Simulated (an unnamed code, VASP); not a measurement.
## BeS3 in VASP and in the unnamed code

```
CELL_PARAMETERS angstrom
0.00000 3.05032 3.05032
3.05032 0.00000 3.05032
3.05032 3.05032 0.00000
ATOMIC_POSITIONS crystal
Be 0.00000 0.00000 0.00000
S 0.50000 0.50000 0.50000
S 0.25000 0.25000 0.25000
S 0.75000 0.75000 0.75000
```

Alike in both runs: functional PBE; k mesh 14 × 14 × 14; occupations gaussian, width 0.1 eV; no spin polarisation.

The unnamed code relaxed the structure, and its values are those at the end. VASP's run is a single point on that final structure, the one shown.

```csv
,VASP,unnamed code
version,VASP 6.6.1,unnamed code
potentials or method,"VASP PAW PBE potentials, release 64 (Be, S), cutoff 600 eV","scalar-relativistic, plane waves, PAW"
valence electrons in the cell,20,20
```

|  | VASP | unnamed code | unnamed code less VASP |
| --- | --- | --- | --- |
| gap on the k mesh at the Fermi level (eV) | none | none | - |
| pressure (GPa) | -0.1 | 0.0 | +0.09 |

A gap of «none» marks a metal or a gap that the smearing closes.

Time and hardware:

|  | VASP | unnamed code |
| --- | --- | --- |
| wall time | not given | 14 s |
| run on | 1 core | 1 thread |
| processor | Intel Xeon 8259CL | Intel Xeon Platinum 8488C (Sapphire Rapids) |
| launch command | `mpirun -np 1 vasp_std > vasp.out` | `dft run input.yaml --threads 1 --pin off --max-ram 2560MiB --backend cpu --events-out ev --progress --plain --runs-dir out` |

Each time is that of a single run on a host shared with other jobs, which can slow it. The unnamed code's time covers its whole relaxation, of 4 steps. The unnamed code was a development build.
